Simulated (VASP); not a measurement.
# LiF (Fm-3m) in VASP: a series of runs

The runs below take LiF through single point, with PBE.

Program: VASP 6.6.1. These are calculated values, not measurements. Logs are shortened: lines on timing, memory, paths and dates and some standing lists are left out, and cuts for length are marked.

## 1. The cell of the first run

The structure is cubic, space group Fm-3m (No. 225). The conventional cell has a = 4.063 Å, b = 4.063 Å, c = 4.063 Å, α = 90.00°, β = 90.00°, γ = 90.00°. Within 2.7 Å of Li (site symmetry m-3m) lie 6 F at 2.03 Å. F (site symmetry m-3m) has 6 Li at 2.03 Å within 2.7 Å.

## 2. Single point, PBE

File INCAR:

```
SYSTEM = LiF
ALGO     = Normal         ! electronic algorithm
EDIFF    = 1E-6           ! SCF threshold, eV
ENCUT    = 750            ! plane-wave cutoff, eV
GGA      = PE             ! functional
GGA_COMPAT= .FALSE.      
ISIF     = 2              ! what is computed and relaxed
ISMEAR   = 0              ! smearing method
LASPH    = .TRUE.         ! aspherical terms in the spheres
LCHARG   = .FALSE.        ! write CHGCAR
LREAL    = .FALSE.        ! projectors in reciprocal space
LWAVE    = .FALSE.        ! write WAVECAR
NBANDS   = 12             ! bands
NELM     = 120            ! most SCF steps
PREC     = Accurate       ! precision mode
SIGMA    = 0.01           ! smearing width, eV
```

File KPOINTS:

```
k-points
0
G
  7 7 7
  0 0 0
```

File POSCAR:

```
LiF
1.0
    0.0000000000      2.0317454077      2.0317454077
    2.0317454077      0.0000000000      2.0317454077
    2.0317454077      2.0317454077      0.0000000000
Li F
1 1
Direct
    0.0000000000      0.0000000000      0.0000000000
    0.5000000000      0.5000000000      0.5000000000
```

Potentials or basis: VASP PAW PBE potentials, release 64 (Li_sv, F).

Launch:

```
$ cat potpaw_PBE.64/Li_sv/POTCAR potpaw_PBE.64/F/POTCAR > POTCAR
$ mpirun -np 1 vasp_std > vasp.out
```

OUTCAR:

```text
SYSTEM = LiF
   EDIFF = 1E-6
   ENCUT = 750
   GGA = PE
   ISIF = 2
   ISMEAR = 0
   LASPH = .TRUE.
   LREAL = .FALSE.
   NELM = 120
   PREC = Accurate

 ion  position               nearest neighbor table
   1  0.000  0.000  0.000-   2 2.03   2 2.03   2 2.03   2 2.03   2 2.03   2 2.03
   2  0.500  0.500  0.500-   1 2.03   1 2.03   1 2.03   1 2.03   1 2.03   1 2.03

  LATTYP: Found a face centered cubic cell.
 ALAT       =     4.0634908154

  Lattice vectors:

 A1 = (   0.0000000000,   2.0317454077,   2.0317454077)
 A2 = (   2.0317454077,   0.0000000000,   2.0317454077)
 A3 = (   2.0317454077,   2.0317454077,   0.0000000000)

Analysis of symmetry for initial positions (statically):
=====================================================================
 Subroutine PRICEL returns:
 Original cell was already a primitive cell.

 Routine SETGRP: Setting up the symmetry group for a
 face centered cubic supercell.

 Subroutine GETGRP returns: Found 48 space group operations
 (whereof 48 operations were pure point group operations)
 out of a pool of 48 trial point group operations.

The static configuration has the point symmetry O_h .

Analysis of symmetry for dynamics (positions and initial velocities):
=====================================================================
 Subroutine PRICEL returns:
 Original cell was already a primitive cell.

 Routine SETGRP: Setting up the symmetry group for a
 face centered cubic supercell.

 Subroutine GETGRP returns: Found 48 space group operations
 (whereof 48 operations were pure point group operations)
 out of a pool of 48 trial point group operations.

The dynamic configuration has the point symmetry O_h .

 Subroutine INISYM returns: Found 48 space group operations
 (whereof 48 operations are pure point group operations),
 and found     1 'primitive' translations

----------------------------------------------------------------------------------------

                                     Primitive cell

  volume of cell :      16.7740

  direct lattice vectors                    reciprocal lattice vectors
     0.000000000  2.031745408  2.031745408    -0.246093826  0.246093826  0.246093826
     2.031745408  0.000000000  2.031745408     0.246093826 -0.246093826  0.246093826
     2.031745408  2.031745408  0.000000000     0.246093826  0.246093826 -0.246093826

  length of vectors
     2.873321911  2.873321911  2.873321911     0.426247009  0.426247009  0.426247009

  position of ions in fractional coordinates (direct lattice)
     0.000000000  0.000000000  0.000000000
     0.500000000  0.500000000  0.500000000

  ion indices of the primitive-cell ions
   primitive index   ion index
                 1           1
                 2           2

----------------------------------------------------------------------------------------

 KPOINTS: k-points

Automatic generation of k-mesh.
 Grid dimensions read from file:
 generate k-points for:    7    7    7

 Generating k-lattice:

  Cartesian coordinates                     Fractional coordinates (reciprocal lattice)
    -0.035156261  0.035156261  0.035156261     0.142857143  0.000000000  0.000000000
     0.035156261 -0.035156261  0.035156261     0.000000000  0.142857143  0.000000000
     0.035156261  0.035156261 -0.035156261     0.000000000  0.000000000  0.142857143

  Length of vectors
     0.060892430  0.060892430  0.060892430

  Shift w.r.t. Gamma in fractional coordinates (k-lattice)
     0.000000000  0.000000000  0.000000000

 Subroutine IBZKPT returns following result:
 ===========================================

 Found     20 irreducible k-points:

 Following reciprocal coordinates:
            Coordinates               Weight
  0.000000  0.000000  0.000000      1.000000
  0.142857  0.000000  0.000000      8.000000
  0.285714  0.000000  0.000000      8.000000
  0.428571  0.000000  0.000000      8.000000
  0.142857  0.142857  0.000000      6.000000
  0.285714  0.142857  0.000000     24.000000
[... 12 lines left out ...]
 -0.428571  0.428571  0.142857     24.000000
 -0.285714  0.428571  0.142857     24.000000
   k-points           NKPTS =     20   k-points in BZ     NKDIM =     20   number of bands    NBANDS=     12
   number of dos      NEDOS =    301   number of ions     NIONS =      2
   total plane-waves  NPLWV =  21952
   dimension x,y,z NGX =    28 NGY =   28 NGZ =   28
   dimension x,y,z NGXF=    56 NGYF=   56 NGZF=   56
   ions per type =               1   1
   NGX,Y,Z   is equivalent  to a cutoff of  16.20, 16.20, 16.20 a.u.
   NGXF,Y,Z  is equivalent  to a cutoff of  32.40, 32.40, 32.40 a.u.
 SYSTEM =  LiF
   PREC   = accura    normal or accurate (medium, high low for compatibility)
   ISTART =      0    job   : 0-new  1-cont  2-samecut
   ICHARG =      2    charge: 1-file 2-atom 10-const
   ISPIN  =      1    spin polarized calculation?
   LNONCOLLINEAR =      F non collinear calculations
   LSORBIT =      F    spin-orbit coupling
   LASPH  =      T    aspherical Exc in radial PAW
   ENCUT  =  750.0 eV  55.12 Ry    7.42 a.u.   6.42  6.42  6.42*2*pi/ulx,y,z
   NELM   =    120;   NELMIN=  2; NELMDL= -5     # of ELM steps
   EDIFF  = 0.1E-05   stopping-criterion for ELM
   LREAL  =      F    real-space projection
   EDIFFG = 0.1E-04   stopping-criterion for IOM
   NSW    =      0    number of steps for IOM
   IBRION =     -1    ionic relax: 0-MD 1-quasi-New 2-CG
   NFREE  =      0    steps in history (QN), initial steepest desc. (CG)
   ISIF   =      2    stress and relaxation
   ISYM   =      2    0-nonsym 1-usesym 2-fastsym
   POTIM  = 0.5000    time-step for ionic-motion
   TEBEG  =    0.0;   TEEND  =   0.0 temperature during run
   PSTRESS=    0.0 pullay stress
   NELECT =      10.0000    total number of electrons
   NUPDOWN=      -1.0000    fix difference up-down
   EMIN   =  10.00;   EMAX   =-10.00  energy-range for DOS
   EFERMI =   0.00;   METHOD = LEGACY
   ISMEAR =     0;   SIGMA  =   0.01  broadening in eV -4-tet -1-fermi 0-gaus
   EFERMI_NEDOS =   21; number of points for ismear=-14 and -15
   IALGO  =     38    algorithm
   IMIX   =      4    mixing-type and parameters
     AMIX     =   0.40;   BMIX     =  1.00
     AMIX_MAG =   1.60;   BMIX_MAG =  1.00
  volume/ion in A,a.u.               =       8.39        56.60
  Fermi-wavevector in a.u.,A,eV,Ry     =   1.377830  2.603721 25.829500  1.898415
  Thomas-Fermi vector in A             =   2.502947
   LORBIT       =      0    0 simple, 1 ext, 2 COOP (PROOUT), +10 PAW based schemes
   GGA     = PE    functional components
   LHFCALC =     F    Hartree Fock is set to
   AEXX    =    0.0000 exact exchange contribution
   IVDW    =     0    specifies the selected vdW correction
   LEPSILON=     F    determine dielectric tensor
   LRPA    =     F    only Hartree local field effects (RPA)
 non-spin polarized calculation
 Gauss-broadening in eV      SIGMA  =   0.01
  energy-cutoff  :      750.00
  volume of cell :       16.77
 maximum number of plane-waves:       801
 NGX is ok and might be reduce to    28

 number of electron      10.0000000 magnetization

 number of electron       9.9999999 magnetization

 Free energy of the ion-electron system (eV)
  ---------------------------------------------------
  ext. energy  EPLUGINS =         0.00000000
  ---------------------------------------------------
  free energy    TOTEN  =        -9.64506927 eV

  energy without entropy =       -9.64506927  energy(sigma->0) =       -9.64506927

 E-fermi :  -1.0843     XC(G=0):  -9.8569

 val. band max:       -1.1848096703   @ k =   0.0000   0.0000   0.0000
 cond. band min:       7.6639621594   @ k =   0.0000   0.0000   0.0000
 fundamental gap:      8.8487718296
 Fermi energy:        -1.0843209153

 k-point     1 :       0.0000    0.0000    0.0000
  band No.  band energies     occupation
      1     -42.1517      2.00000
      2     -21.0857      2.00000
      3      -1.1848      2.00000
      4      -1.1848      2.00000
      5      -1.1848      2.00000
      6       7.6640      0.00000
      7      22.4405      0.00000
      8      22.4405      0.00000
      9      22.4405      0.00000
     10      22.8855      0.00000
     11      22.8855      0.00000
     12      22.8855      0.00000

 k-point     2 :       0.1429    0.0000    0.0000
  band No.  band energies     occupation
      1     -42.1420      2.00000
      2     -21.0120      2.00000
      3      -1.7238      2.00000
      4      -1.2284      2.00000
      5      -1.2284      2.00000
      6       8.2185      0.00000
      7      18.6988      0.00000
      8      20.6004      0.00000
      9      20.6004      0.00000
     10      24.2594      0.00000
     11      24.4277      0.00000
     12      24.4277      0.00000

 k-point     3 :       0.2857    0.0000    0.0000
  band No.  band energies     occupation
      1     -42.1199      2.00000
      2     -20.8386      2.00000
      3      -2.7764      2.00000
      4      -1.3221      2.00000
      5      -1.3221      2.00000
      6       9.1360      0.00000
      7      16.0510      0.00000
      8      18.7115      0.00000
      9      18.7115      0.00000
     10      25.9450      0.00000
     11      26.6209      0.00000
     12      26.6209      0.00000

 k-point     4 :       0.4286    0.0000    0.0000
  band No.  band energies     occupation
      1     -42.1023      2.00000
      2     -20.6921      2.00000
      3      -3.5223      2.00000
      4      -1.3939      2.00000
      5      -1.3939      2.00000
      6       9.4474      0.00000
      7      15.2721      0.00000
      8      17.6447      0.00000
      9      17.6447      0.00000
     10      28.1006      0.00000
     11      28.9311      0.00000
     12      28.9311      0.00000

 k-point     5 :       0.1429    0.1429    0.0000
  band No.  band energies     occupation
      1     -42.1388      2.00000
      2     -20.9840      2.00000
      3      -1.6939      2.00000
      4      -1.3713      2.00000
      5      -1.3713      2.00000
      6       8.4847      0.00000
      7      19.6907      0.00000
      8      20.0735      0.00000
      9      20.0735      0.00000
     10      20.2262      0.00000
     11      27.0288      0.00000
     12      27.0288      0.00000
[... 168 lines left out ...]
      1     -42.1054      2.00000
      2     -20.6829      2.00000
      3      -2.9985      2.00000
      4      -2.1098      2.00000
      5      -1.5560      2.00000
      6      10.6288      0.00000
      7      15.1187      0.00000
      8      17.8116      0.00000
      9      18.4039      0.00000
     10      22.5203      0.00000
     11      29.6301      0.00000
     12      30.9429      0.00000

 k-point    18 :      -0.4286    0.2857    0.1429
  band No.  band energies     occupation
      1     -42.0927      2.00000
      2     -20.5550      2.00000
      3      -3.3368      2.00000
      4      -2.5039      2.00000
      5      -1.6855      2.00000
      6      11.4824      0.00000
      7      14.2290      0.00000
      8      17.4213      0.00000
      9      17.7952      0.00000
     10      24.8962      0.00000
     11      27.6967      0.00000
     12      33.0418      0.00000

 k-point    19 :      -0.4286    0.4286    0.1429
  band No.  band energies     occupation
      1     -42.0881      2.00000
      2     -20.4721      2.00000
      3      -3.6484      2.00000
      4      -2.4982      2.00000
      5      -1.9708      2.00000
      6      12.8680      0.00000
      7      14.3241      0.00000
      8      16.3874      0.00000
      9      18.1164      0.00000
     10      21.7077      0.00000
     11      30.5566      0.00000
     12      33.0951      0.00000

 k-point    20 :      -0.2857    0.4286    0.1429
  band No.  band energies     occupation
      1     -42.0864      2.00000
      2     -20.4649      2.00000
      3      -3.3181      2.00000
      4      -2.9754      2.00000
      5      -1.8931      2.00000
      6      13.1463      0.00000
      7      13.5949      0.00000
      8      16.6207      0.00000
      9      17.7527      0.00000
     10      24.3462      0.00000
     11      27.7152      0.00000
     12      32.6972      0.00000

------------------------ aborting loop because EDIFF is reached ----------------------------------------

  FORCE on cell =-STRESS in cart. coord.  units (eV):
  Direction    XX          YY          ZZ          XY          YZ          ZX
  --------------------------------------------------------------------------------------
  -------------------------------------------------------------------------------------
  Total       -0.0521476     -0.0521476     -0.0521476      0.0000000      0.0000000      0.0000000
  in kB       -4.9808880     -4.9808880     -4.9808880      0.0000000      0.0000000      0.0000000
  external PRESSURE =      -4.9808880 kB  Pullay stress =       0.0000000 kB

 VOLUME and BASIS-vectors are now :
 -----------------------------------------------------------------------------
  energy-cutoff  :      750.00
  volume of cell :       16.77
      direct lattice vectors                 reciprocal lattice vectors
     0.000000000  2.031745408  2.031745408    -0.246093826  0.246093826  0.246093826
     2.031745408  0.000000000  2.031745408     0.246093826 -0.246093826  0.246093826
     2.031745408  2.031745408  0.000000000     0.246093826  0.246093826 -0.246093826

 POSITION                                       TOTAL-FORCE (eV/Angst)
 -----------------------------------------------------------------------------------
      0.00000      0.00000      0.00000         0.000000     -0.000000      0.000000
      2.03175      2.03175      2.03175         0.000000      0.000000     -0.000000
 -----------------------------------------------------------------------------------
    total drift:                                0.000000      0.000000      0.000000

  FREE ENERGIE OF THE ION-ELECTRON SYSTEM (eV)
  ---------------------------------------------------
  free  energy   TOTEN  =        -9.6450692660 eV

  energy  without entropy=       -9.6450692660  energy(sigma->0) =       -9.64506927
```

Wall time 8.8 s (1 thread of Intel Xeon 8481C, shared host); peak memory 0.15 GiB.

What came out:

* Free energy: -9.6451 eV
* Pressure: -0.5 GPa
* Band gap on the k mesh: 8.85 eV

## 3. Single point, PBE

This run uses another cell than the first one, of 7.52 Å³/atom.

File INCAR:

```
SYSTEM = LiF
PREC = Accurate
ENCUT = 750
EDIFF = 1E-6
ISMEAR = 0
SIGMA = 0.01
LREAL = .False.
LASPH = .True.
NELM = 120
ALGO = Normal
ISIF = 2
LWAVE = .False.
LCHARG = .False.
GGA = PE
NBANDS = 12
GGA_COMPAT = .False.
```

File KPOINTS:

```
regular mesh
0
Gamma
  7 7 7
  0 0 0
```

File POSCAR:

```
LiF
1.0
    0.0000000000      1.9587938960      1.9587938960
    1.9587938960      0.0000000000      1.9587938960
    1.9587938960      1.9587938960      0.0000000000
Li F
1 1
Direct
    0.0000000000      0.0000000000      0.0000000000
    0.5000000000      0.5000000000      0.5000000000
```

Potentials or basis: VASP PAW PBE potentials, release 64 (Li_sv, F).

Launch:

```
$ cat potpaw_PBE.64/Li_sv/POTCAR potpaw_PBE.64/F/POTCAR > POTCAR
$ mpirun -np 1 vasp_std > vasp.out
```

It took 9.2 s on 1 thread of Intel Xeon 8481C, shared host; peak memory 0.15 GiB.

Results (log left out):

* Free energy: -9.5983 eV
* Pressure: 8.8 GPa
* Band gap on the k mesh: 9.86 eV

Levels at points of the mesh, in eV from the valence-band top:
```csv
k point,band 3,band 4,band 5,band 6,band 7,band 8
"(0.00, 0.00, 0.00)",0.00,0.00,0.00,9.86,25.10,25.10
```

Caveat: the cell stands under pressure. PBE gaps usually lie below the measured ones, often by a third to a half.
